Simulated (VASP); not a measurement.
**MoS2: single point with LDA**

Crystal: MoS2.

```
CELL_PARAMETERS angstrom
1.56314 0.90248 5.99059
-1.56314 0.90248 5.99059
0.00000 -1.80496 5.99059
ATOMIC_POSITIONS crystal
Mo 0.00008 0.00008 0.00008
S 0.24710 0.24710 0.24710
S 0.41981 0.41981 0.41981
```

```
Program             : VASP 6.6.1
Task                : single point
Functional          : LDA
Potentials or basis : VASP PAW LDA potentials, release 64 (Mo_sv, S)
Cutoff              : 520 eV
k mesh              : 8 × 8 × 8
Occupations         : gaussian, width 0.01 eV
Spin                : no spin polarisation
```

The pressure is 0.1 GPa. The largest force is 0.016 eV/Å and the band gap on the k mesh is 0.84 eV (least direct gap 2.13 eV).

Forces on the atoms (eV/Å):
```
Mo   0.000  0.000  0.000
S    0.000  0.000 -0.016
S    0.000  0.000  0.016
```

Levels at points of the mesh, in eV from the valence-band top:
| k point | band 10 | band 11 | band 12 | band 13 | band 14 | band 15 | band 16 | band 17 |
| --- | --- | --- | --- | --- | --- | --- | --- | --- |
| (0.00, 0.00, 0.00) | -2.34 | -2.34 | -1.47 | -1.13 | 2.00 | 2.00 | 2.46 | 2.46 |
| (0.50, 0.00, 0.00) | -4.14 | -2.44 | -1.63 | -1.59 | 1.64 | 1.99 | 3.38 | 3.47 |
| (0.50, 0.50, 0.00) | -4.03 | -3.17 | -1.86 | -1.40 | 1.58 | 2.16 | 2.91 | 3.97 |
| (0.50, 0.50, 0.50) | -3.50 | -2.30 | -2.30 | 0.00 | 2.13 | 2.13 | 2.27 | 2.27 |

Wall time 110 s on 1 thread of Intel(R) Xeon(R) 6975P-C (Granite Rapids) (shared host), peak memory 0.28 GiB.

A k mesh can miss the band edges. As with any semilocal functional, this LDA gap is likely too small.
